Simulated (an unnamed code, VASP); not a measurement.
**Two plane-wave programs on CuO**

INCAR

```
SYSTEM = CuO
PREC     = Accurate       ! precision mode
ENCUT    = 520            ! plane-wave cutoff, eV
EDIFF    = 1E-6           ! SCF threshold, eV
ISMEAR   = 0              ! smearing method
SIGMA    = 0.1            ! smearing width, eV
LREAL    = .False.        ! projectors in reciprocal space
LASPH    = .True.         ! aspherical terms in the spheres
NELM     = 80             ! most SCF steps
ALGO     = Normal         ! electronic algorithm
ISIF     = 2              ! what is computed and relaxed
LWAVE    = .False.        ! write WAVECAR
LCHARG   = .False.        ! write CHGCAR
GGA      = PS             ! functional
NBANDS   = 25             ! bands
```

File KPOINTS:

```
regular mesh
0
Gamma
  20 20 12
  0 0 0
```

File POSCAR:

```
CuO
1.0
    1.9909680000     -2.1535500000      0.0000000000
    1.9909680000      2.1535500000      0.0000000000
    0.0000000000      0.0000000000      5.1559280000
Cu O
2 2
Direct
    0.0000000000      0.5000000000      0.0000000000
    0.5000000000      0.0000000000      0.5000000000
    0.5000000000      0.5000000000      0.2500000000
    0.5000000000      0.5000000000      0.7500000000
```

Input for the unnamed code:

```yaml
crystal:
  lattice:
    - [1.990968, -2.15355, 0.0]
    - [1.990968, 2.15355, 0.0]
    - [0.0, 0.0, 5.155928]
  atoms:
    - { symbol: Cu, position: [0.0, 0.5, 0.0] }
    - { symbol: Cu, position: [0.5, 0.0, 0.5] }
    - { symbol: O, position: [0.5, 0.5, 0.25] }
    - { symbol: O, position: [0.5, 0.5, 0.75] }
basis:
  ecutwfc: 420
kpoints:
  mp_grid: { grid: [20, 20, 12] }
hamiltonian:
  xc: pbesol
scf:
  occupations: { method: gaussian, width: 0.1 }
output:
  forces: true
  stress: true
  eigenvalues: true
```

Alike in both runs: task single point; functional PBEsol; k mesh 20 × 20 × 12; occupations gaussian, width 0.1 eV; no spin polarisation.

|  | VASP | unnamed code |
| --- | --- | --- |
| version | VASP 6.6.1 | unnamed code |
| potentials or method | VASP PAW PBE potentials, release 64 (Cu, O) | scalar-relativistic, plane waves, PAW |
| plane-wave cutoff (eV) | 520 | 420 |
| valence electrons in the cell | 34 | 50 |

|  | VASP | unnamed code | unnamed code less VASP |
| --- | --- | --- | --- |
| gap on the k mesh at the Fermi level (eV) | none | none | - |
| pressure (GPa) | -5.4 | -6.1 | -0.65 |
| traceless stress, the component that is largest in VASP (GPa) | 1.34 | 1.55 | +0.215 |

VASP's potentials were made for PBE, not for PBEsol. A gap of «none» marks a metal or a gap that the smearing closes. VASP's potentials hold 34 valence electrons a cell and the unnamed code's 50, so a difference there can come from the potentials and not from the codes.

Cost of the runs:

- unnamed code: 50 s of wall time on 1 thread of an Arm Neoverse V1, started by `dft run input.yaml --threads 1 --pin off --max-ram 2560MiB --backend cpu --events-out ev --progress --plain --runs-dir out`.

Each run was timed once on a shared host, so it is rough. A run may also have computed things that aren't shown. The unnamed code was a development build. These times show the scale of the cost.
